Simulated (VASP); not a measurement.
# B16CN16O2 in VASP: further runs

The runs below take B16CN16O2 through single point, with PBE+D3(BJ).

Everything below comes from runs of VASP 6.6.1. Logs are shortened: lines on timing, memory, paths and dates and some standing lists are left out, and cuts for length are marked.

## Step 1: The cell of the first run

The cell holds a slab with vacuum, 35 atoms: a = 10.040 Å, b = 10.040 Å, c = 12.000 Å, α = 90.00°, β = 90.00°, γ = 120.00°.

## Step 2: Single point, PBE+D3(BJ)

File INCAR:

```
PREC = Accurate
ENCUT = 520
EDIFF = 1E-6
ISMEAR = -1
SIGMA = 0.05
LREAL = Auto
LASPH = T
NELM = 120
ALGO = Normal
ISIF = 2
LWAVE = F
LCHARG = T
GGA = PE
IVDW = 12
LELF = T
LVHAR = T
NBANDS = 95
GGA_COMPAT = F
NELMDL = -8
```

File KPOINTS:

```
regular mesh
0
Gamma
  1 1 1
```

File POSCAR:

```
B16CN16O2
1.0
   10.0400000000      0.0000000000      0.0000000000
   -5.0200000000      8.6948950000      0.0000000000
    0.0000000000      0.0000000000     12.0000000000
B N C O
16 16 1 2
Direct
    0.0001529325     -0.0022831788      0.0721730833
    0.0002066740      0.2477472126      0.0725570000
    0.0002163250      0.4977424109      0.0725941667
    0.0001236030      0.7476605525      0.0722853333
    0.2500885049     -0.0022747831      0.0711075833
    0.2502021111      0.2477564134      0.0723402500
    0.2501783569      0.4977302199      0.0723915833
    0.2501933048      0.7476290398      0.0715297500
    0.5001909358     -0.0024139452      0.0710311667
    0.5001563015      0.2477550333      0.0723731667
    0.5001322523      0.4976768552      0.0726338333
    0.5001271132      0.7476430710      0.0717985833
    0.7501802673     -0.0023301029      0.0722028333
    0.7501885815      0.2477484777      0.0725120000
    0.7501458573      0.4977022724      0.0728524167
    0.7501241103      0.7476651529      0.0725768333
    0.1668264984      0.0810368613      0.0717227500
    0.1668434134      0.3310445957      0.0725364167
    0.1668415830      0.5810594608      0.0720656667
    0.1668536393      0.8310742108      0.0716221667
    0.4168068156      0.0809333523      0.0715195833
    0.4168259552      0.3310003169      0.0724167500
    0.4168327206      0.5810238076      0.0722918333
    0.4168395590      0.8310171658      0.0707177500
    0.6668269829      0.0810314558      0.0720250000
    0.6667983144      0.3310069874      0.0727247500
    0.6668226063      0.5810215074      0.0727695833
    0.6668236456      0.8310271717      0.0722221667
    0.9168350520      0.0810456020      0.0724043333
    0.9168336516      0.3310527614      0.0726931667
    0.9168283951      0.5810432443      0.0727159167
    0.9168411029      0.8310379826      0.0724822500
    0.3354943971      0.9697997503      0.3478225000
    0.3106662564      0.8429984491      0.3420695000
    0.3601915048      1.0965095036      0.3539677500
```

Potentials or basis: VASP PAW PBE potentials, release 64 (B, N, C, O).

Launch:

```console
cat potpaw_PBE.64/B/POTCAR potpaw_PBE.64/N/POTCAR potpaw_PBE.64/C/POTCAR potpaw_PBE.64/O/POTCAR > POTCAR
mpirun -np 1 vasp_gam > vasp.out
```

OUTCAR:

```text
PREC = Accurate
   ENCUT = 520
   EDIFF = 1E-6
   ISMEAR = -1
   LREAL = Auto
   LASPH = T
   NELM = 120
   ISIF = 2
   GGA = PE
   IVDW = 12
   NELMDL = -8
 IVDW          = 12

 ion  position               nearest neighbor table
   1  0.000  0.998  0.072-  29 1.45  17 1.45  32 1.45
   2  0.000  0.248  0.073-  18 1.45  30 1.45  29 1.45
   3  0.000  0.498  0.073-  19 1.45  31 1.45  30 1.45
   4  0.000  0.748  0.072-  31 1.45  32 1.45  20 1.45
   5  0.250  0.998  0.071-  17 1.45  20 1.45  21 1.45
   6  0.250  0.248  0.072-  22 1.45  18 1.45  17 1.45
[... 24 lines left out ...]
  31  0.917  0.581  0.073-   4 1.45  15 1.45   3 1.45
  32  0.917  0.831  0.072-   4 1.45   1 1.45  16 1.45
  33  0.335  0.970  0.348-  35 1.17  34 1.17
  34  0.311  0.843  0.342-  33 1.17
  35  0.360  0.097  0.354-  33 1.17

  LATTYP: Found a hexagonal cell.
 ALAT       =    10.0400000000
 C/A-ratio  =     1.1952191235

  Lattice vectors:

 A1 = (  10.0400000000,   0.0000000000,   0.0000000000)
 A2 = (  -5.0200000000,   8.6948950000,   0.0000000000)
 A3 = (   0.0000000000,   0.0000000000,  12.0000000000)

Analysis of symmetry for initial positions (statically):
=====================================================================
 Subroutine PRICEL returns:
 Original cell was already a primitive cell.

 Routine SETGRP: Setting up the symmetry group for a
 hexagonal supercell.

 Subroutine GETGRP returns: Found  1 space group operations
 (whereof  1 operations were pure point group operations)
 out of a pool of 24 trial point group operations.

The static configuration has the point symmetry C_1 .

Analysis of symmetry for dynamics (positions and initial velocities):
=====================================================================
 Subroutine PRICEL returns:
 Original cell was already a primitive cell.

 Routine SETGRP: Setting up the symmetry group for a
 hexagonal supercell.

 Subroutine GETGRP returns: Found  1 space group operations
 (whereof  1 operations were pure point group operations)
 out of a pool of 24 trial point group operations.

The dynamic configuration has the point symmetry C_1 .

 Subroutine INISYM returns: Found  1 space group operations
 (whereof  1 operations are pure point group operations),
 and found     1 'primitive' translations

----------------------------------------------------------------------------------------

                                     Primitive cell

  volume of cell :    1047.5609

  direct lattice vectors                    reciprocal lattice vectors
    10.040000000  0.000000000  0.000000000     0.099601594  0.057505007  0.000000000
    -5.020000000  8.694895000  0.000000000     0.000000000  0.115010014  0.000000000
     0.000000000  0.000000000 12.000000000     0.000000000  0.000000000  0.083333333

  length of vectors
    10.040000000 10.039999953 12.000000000     0.115010014  0.115010014  0.083333333

  position of ions in fractional coordinates (direct lattice)
     0.000152933  0.997716821  0.072173083
     0.000206674  0.247747213  0.072557000
     0.000216325  0.497742411  0.072594167
     0.000123603  0.747660553  0.072285333
     0.250088505  0.997725217  0.071107583
     0.250202111  0.247756413  0.072340250
[... 27 lines left out ...]
     0.310666256  0.842998449  0.342069500
     0.360191505  0.096509504  0.353967750

  ion indices of the primitive-cell ions
   primitive index   ion index
                 1           1
                 2           2
                 3           3
                 4           4
                 5           5
                 6           6
[... 27 lines left out ...]
                34          34
                35          35

----------------------------------------------------------------------------------------

 KPOINTS: regular mesh

Automatic generation of k-mesh.
 Grid dimensions read from file:
 generate k-points for:    1    1    1

 Generating k-lattice:

  Cartesian coordinates                     Fractional coordinates (reciprocal lattice)
     0.099601594  0.057505007  0.000000000     1.000000000  0.000000000  0.000000000
     0.000000000  0.115010014  0.000000000     0.000000000  1.000000000  0.000000000
     0.000000000  0.000000000  0.083333333     0.000000000  0.000000000  1.000000000

  Length of vectors
     0.115010014  0.115010014  0.083333333

  Shift w.r.t. Gamma in fractional coordinates (k-lattice)
     0.000000000  0.000000000  0.000000000

 Subroutine IBZKPT returns following result:
 ===========================================

 Found      1 irreducible k-points:

 Following reciprocal coordinates:
            Coordinates               Weight
  0.000000  0.000000  0.000000      1.000000
   k-points           NKPTS =      1   k-points in BZ     NKDIM =      1   number of bands    NBANDS=     95
   number of dos      NEDOS =    301   number of ions     NIONS =     35
   total plane-waves  NPLWV = 576000
   dimension x,y,z NGX =    80 NGY =   80 NGZ =   90
   dimension x,y,z NGXF=   160 NGYF=  160 NGZF=  180
   ions per type =              16  16   1   2
   NGX,Y,Z   is equivalent  to a cutoff of  13.25, 13.25, 12.47 a.u.
   NGXF,Y,Z  is equivalent  to a cutoff of  26.49, 26.49, 24.94 a.u.
 SYSTEM =  unknown system
   PREC   = accura    normal or accurate (medium, high low for compatibility)
   ISTART =      0    job   : 0-new  1-cont  2-samecut
   ICHARG =      2    charge: 1-file 2-atom 10-const
   ISPIN  =      1    spin polarized calculation?
   LNONCOLLINEAR =      F non collinear calculations
   LSORBIT =      F    spin-orbit coupling
   LASPH  =      T    aspherical Exc in radial PAW
   ENCUT  =  520.0 eV  38.22 Ry    6.18 a.u.  18.67 18.67 22.31*2*pi/ulx,y,z
   NELM   =    120;   NELMIN=  2; NELMDL= -8     # of ELM steps
   EDIFF  = 0.1E-05   stopping-criterion for ELM
   LREAL  =      T    real-space projection
   EDIFFG = 0.1E-04   stopping-criterion for IOM
   NSW    =      0    number of steps for IOM
   IBRION =     -1    ionic relax: 0-MD 1-quasi-New 2-CG
   NFREE  =      0    steps in history (QN), initial steepest desc. (CG)
   ISIF   =      2    stress and relaxation
   ISYM   =      2    0-nonsym 1-usesym 2-fastsym
   POTIM  = 0.5000    time-step for ionic-motion
   TEBEG  =    0.0;   TEEND  =   0.0 temperature during run
   PSTRESS=    0.0 pullay stress
   NELECT =     144.0000    total number of electrons
   NUPDOWN=      -1.0000    fix difference up-down
   EMIN   =  10.00;   EMAX   =-10.00  energy-range for DOS
   EFERMI =   0.00;   METHOD = LEGACY
   ISMEAR =    -1;   SIGMA  =   0.05  broadening in eV -4-tet -1-fermi 0-gaus
   EFERMI_NEDOS =   21; number of points for ismear=-14 and -15
   IALGO  =     38    algorithm
   IMIX   =      4    mixing-type and parameters
     AMIX     =   0.40;   BMIX     =  1.00
     AMIX_MAG =   1.60;   BMIX_MAG =  1.00
  volume/ion in A,a.u.               =      29.93       201.98
  Fermi-wavevector in a.u.,A,eV,Ry     =   0.844895  1.596619  9.712478  0.713847
  Thomas-Fermi vector in A             =   1.959996
   LORBIT       =      0    0 simple, 1 ext, 2 COOP (PROOUT), +10 PAW based schemes
   GGA     = PE    functional components
   LHFCALC =     F    Hartree Fock is set to
   AEXX    =    0.0000 exact exchange contribution
   IVDW    =    12    specifies the selected vdW correction
   LEPSILON=     F    determine dielectric tensor
   LRPA    =     F    only Hartree local field effects (RPA)
 non-spin polarized calculation
  energy-cutoff  :      520.00
  volume of cell :     1047.56
 maximum number of plane-waves:     14138
 NGX is ok and might be reduce to    80
   NGX = 37   NGY = 37   NGZ = 45

 number of electron     143.9999990 magnetization

 Free energy of the ion-electron system (eV)
  ---------------------------------------------------
  ext. energy  EPLUGINS =         0.00000000
  ---------------------------------------------------
  free energy    TOTEN  =      -304.29557640 eV

  energy without entropy =     -304.29557640  energy(sigma->0) =     -304.29557640

 E-fermi :  -2.9631     XC(G=0):  -3.9009

 val. band max:       -4.2742120909   @ k =   0.0000   0.0000   0.0000
 cond. band min:       1.0347196372   @ k =   0.0000   0.0000   0.0000
 fundamental gap:      5.3089317280
 Fermi energy:        -2.9630546275

 k-point     1 :       0.0000    0.0000    0.0000
  band No.  band energies     occupation
      1     -26.7488      2.00000
      2     -25.7390      2.00000
      3     -21.0030      2.00000
      4     -19.8691      2.00000
      5     -19.8642      2.00000
      6     -19.8543      2.00000
[... 76 lines left out ...]
     83       2.3509      0.00000
     84       2.3548      0.00000
 [bands above 84 left out]

------------------------ aborting loop because EDIFF is reached ----------------------------------------

 Edisp (eV)   -2.66071

 E8    (eV) :    -0.8381

  FORCE on cell =-STRESS in cart. coord.  units (eV):
  Direction    XX          YY          ZZ          XY          YZ          ZX
  --------------------------------------------------------------------------------------
  -------------------------------------------------------------------------------------
  Total      -1.02423     0.05056    -0.43713    -0.48143     0.12244    -0.05498
  in kB      -1.56650     0.07733    -0.66857    -0.73632     0.18726    -0.08410
  external pressure =       -0.72 kB  Pullay stress =        0.00 kB

 VOLUME and BASIS-vectors are now :
 -----------------------------------------------------------------------------
  energy-cutoff  :      520.00
  volume of cell :     1047.56
      direct lattice vectors                 reciprocal lattice vectors
    10.040000000  0.000000000  0.000000000     0.099601594  0.057505007  0.000000000
    -5.020000000  8.694895000  0.000000000     0.000000000  0.115010014  0.000000000
     0.000000000  0.000000000 12.000000000     0.000000000  0.000000000  0.083333333

 POSITION                                       TOTAL-FORCE (eV/Angst)
 -----------------------------------------------------------------------------------
     -5.00700      8.67504      0.86608         0.000330      0.000079     -0.000569
     -1.24162      2.15414      0.87068         0.000678      0.000412      0.000297
     -2.49649      4.32782      0.87113         0.000493      0.001097      0.000606
     -3.75201      6.50083      0.86742        -0.000509     -0.000581     -0.000036
     -2.49769      8.67512      0.85329        -0.001845     -0.002331     -0.002308
      1.26829      2.15422      0.86808         0.000112      0.001862      0.000151
[... 27 lines left out ...]
     -1.11276      7.32978      4.10483         0.212361     -0.585337     -0.032886
      3.13185      0.83914      4.24761        -0.217046      0.598769      0.040135
 -----------------------------------------------------------------------------------
    total drift:                                0.003829      0.026401      0.004557

  FREE ENERGIE OF THE ION-ELECTRON SYSTEM (eV)
  ---------------------------------------------------
  free  energy   TOTEN  =      -306.9562872034 eV

  energy  without entropy=     -306.9562872033  energy(sigma->0) =     -306.95628720
```

It took 5 min on 1 thread of Intel Xeon (Emerald Rapids), shared host; peak memory 1.1 GiB.

Results:

| Property | Result |
| --- | --- |
| Free energy | -306.9563 eV |
| Largest force | 0.638 eV/Å |
| Band gap on the k mesh | 5.31 eV |
| Dispersion energy per atom | -0.076 eV |

Forces on the atoms (eV/Å):
```
B    0.000  0.000 -0.001
B    0.001  0.000  0.000
B    0.000  0.001  0.001
B   -0.001 -0.001  0.000
B   -0.002 -0.002 -0.002
B    0.000  0.002  0.000
B    0.001  0.001  0.001
B    0.002 -0.002 -0.002
B    0.003 -0.004 -0.002
B    0.000  0.005  0.000
B    0.000  0.000  0.001
B    0.000  0.000  0.000
B    0.001  0.000  0.000
B    0.001  0.002  0.000
B    0.000  0.001  0.001
B    0.000  0.000  0.001
N    0.001 -0.004  0.002
N    0.000 -0.001  0.001
N    0.000 -0.001 -0.001
N   -0.001  0.003  0.002
N    0.000 -0.002  0.003
N    0.002 -0.001 -0.001
N   -0.001  0.000 -0.001
N    0.002  0.002 -0.002
N    0.001 -0.003  0.000
N   -0.001 -0.002 -0.001
N    0.000  0.001  0.000
N    0.001  0.002 -0.001
N    0.000 -0.002  0.001
N    0.000 -0.002  0.000
N    0.001  0.000 -0.002
N    0.000  0.001 -0.001
C   -0.006 -0.006 -0.003
O    0.212 -0.585 -0.033
O   -0.217  0.599  0.040
```

Caveat: the k points lie up to 0.72 Å⁻¹ apart; there is no dipole correction, which matters where the two faces differ.

## Step 3: Single point, PBE+D3(BJ)

File INCAR:

```
ALGO = Normal
EDIFF = 1E-6
ENCUT = 520
GGA = PE
GGA_COMPAT = False
ISIF = 2
ISMEAR = -1
IVDW = 12
LASPH = True
LCHARG = False
LREAL = Auto
LWAVE = False
NBANDS = 95
NELM = 120
NELMDL = -8
PREC = Accurate
SIGMA = 0.05
```

File KPOINTS:

```
k-points
0
Gamma
  1 1 1
```

File POSCAR:

```
B16CN16O2
1.0
   10.0400000000      0.0000000000      0.0000000000
   -5.0200000000      8.6948950000      0.0000000000
    0.0000000000      0.0000000000     12.0000000000
B N C O
16 16 1 2
Direct
   -0.0038996661      0.0056237436      0.0759788327
   -0.0039168906      0.2556097474      0.0763462272
   -0.0039420027      0.5056579105      0.0762444743
   -0.0038962323      0.7556842920      0.0756721066
    0.2460485241      0.0056084917      0.0754632927
    0.2460918167      0.2556085351      0.0761983680
    0.2461114724      0.5056367825      0.0761875608
    0.2459283053      0.7556563834      0.0754843006
    0.4961301496      0.0058018699      0.0749585982
    0.4960878529      0.2556723592      0.0757440292
    0.4961451398      0.5056549836      0.0760412912
    0.4962881179      0.7556274197      0.0753759736
    0.7461188705      0.0055633234      0.0756087072
    0.7461223495      0.2556933792      0.0760512328
    0.7461112337      0.5056887316      0.0760912473
    0.7461271994      0.7556716767      0.0755488804
    0.1627753817      0.0889744960      0.0759596910
    0.1627696507      0.3389915768      0.0763898763
    0.1627867377      0.5890171268      0.0761922200
    0.1627541405      0.8389801763      0.0749830260
    0.4127810384      0.0889932735      0.0750929381
    0.4127700271      0.3389907202      0.0760897839
    0.4127833226      0.5890115468      0.0759447417
    0.4127833545      0.8389975118      0.0757486882
    0.6627329561      0.0889608498      0.0757152340
    0.6627622563      0.3389740149      0.0760582935
    0.6627679738      0.5889835333      0.0758779794
    0.6627914928      0.8389793669      0.0747590637
    0.9127516644      0.0889727538      0.0760728607
    0.9127621573      0.3389842502      0.0763605629
    0.9127695137      0.5889841237      0.0760244934
    0.9127683538      0.8389815888      0.0757104069
    0.4383523726      0.8781880721      0.3455614995
    0.5435614460      0.8580258919      0.3457281919
    0.3332207203      0.8984725972      0.3460675259
```

Potentials or basis: VASP PAW PBE potentials, release 64 (B, N, C, O).

Launch:

```console
cat potpaw_PBE.64/B/POTCAR potpaw_PBE.64/N/POTCAR potpaw_PBE.64/C/POTCAR potpaw_PBE.64/O/POTCAR > POTCAR
mpirun -np 1 vasp_gam > vasp.out
```

Wall time 6.8 min (1 thread of Intel Xeon 8481C, shared host); peak memory 1 GiB.

It converged, with:

| Item | Value |
| --- | --- |
| Free energy | -306.9682 eV |
| Largest force | 0.618 eV/Å |
| Band gap on the k mesh | 5.32 eV |
| Dispersion energy per atom | -0.076 eV |

Forces on the atoms (eV/Å):
```
B    0.001  0.000  0.000
B    0.000  0.000 -0.001
B   -0.001  0.000 -0.001
B   -0.001  0.000 -0.001
B   -0.002  0.001  0.002
B    0.000  0.000  0.000
B    0.001  0.000  0.000
B   -0.001  0.000  0.000
B    0.000  0.000  0.004
B    0.000  0.002  0.001
B    0.001  0.001  0.000
B    0.001  0.000  0.000
B    0.000  0.000  0.000
B    0.000  0.000 -0.001
B    0.000  0.001 -0.002
B    0.000  0.000  0.000
N    0.001  0.000 -0.001
N    0.000  0.000  0.000
N    0.000  0.001  0.000
N    0.001  0.000  0.000
N    0.000 -0.001  0.001
N    0.000 -0.001  0.000
N   -0.001  0.000 -0.001
N    0.000  0.001  0.001
N    0.001  0.000  0.000
N    0.000 -0.001  0.001
N    0.000  0.000  0.000
N   -0.001  0.001  0.000
N    0.000  0.001  0.000
N    0.000  0.000  0.001
N    0.001  0.000  0.001
N    0.001  0.000  0.000
C    0.001  0.000 -0.012
O    0.608 -0.095  0.004
O   -0.611  0.089  0.007
```

Levels at points of the mesh, in eV from the valence-band top:
| k point | band 68 | band 69 | band 70 | band 71 | band 72 | band 73 | band 74 | band 75 | band 76 | band 77 |
| --- | --- | --- | --- | --- | --- | --- | --- | --- | --- | --- |
| (0.00, 0.00, 0.00) | -0.21 | -0.20 | -0.01 | 0.00 | 0.00 | 5.32 | 5.65 | 5.68 | 5.69 | 6.21 |

Caveat: the k points lie up to 0.72 Å⁻¹ apart; there is no dipole correction, which matters where the two faces differ.

[end of part 1 of 2]
